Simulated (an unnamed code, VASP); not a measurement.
# BN: VASP beside the unnamed code

```
B N
1.0
     2.51400    0.00000    0.00000
    -1.25700    2.17719    0.00000
     0.00000    0.00000   28.00000
B N
1 1
Cartesian
  0.0000 1.4515 14.2145
  1.2570 0.7257 13.7855
```

Alike in both runs: task single point; functional PBE; dispersion D3(BJ); k mesh 12 × 12 × 1; occupations gaussian, width 0.02 eV; no spin polarisation.

```csv
,VASP,unnamed code
version,VASP 6.6.1,unnamed code
potentials or method,"VASP PAW PBE potentials, release 64 (B, N), cutoff 520 eV","scalar-relativistic, plane waves, PAW"
valence electrons in the cell,8,8
```

VASP gave:

* gap on the k mesh at the Fermi level (eV): 3.02
* least direct gap on the mesh (eV): 3.02
* rms of the force components (eV/Å): 3.587

Question: Estimate the unnamed code's values.

Answer: gap on the k mesh at the Fermi level (eV): 3.02; least direct gap on the mesh (eV): 3.02; rms of the force components (eV/Å): 3.593.

Atom by atom the forces differ by 0.006 eV/Å (rms over components).

How long it took:

|  | VASP | unnamed code |
| --- | --- | --- |
| wall time | not given | 3.4 s |
| run on | 1 core | 1 thread |
| processor | Intel Xeon 6975P-C (Granite Rapids) | Arm Neoverse V2 |
| launch command | `mpirun -np 1 vasp_std > vasp.out` | `dft run input.yaml --threads 1 --pin off --max-ram 3072MiB --backend cpu --events-out ev --progress --plain --runs-dir out` |

Each time is that of a single run on a shared host, so it is rough. A run may also have computed things that aren't shown. The unnamed code was a development build.
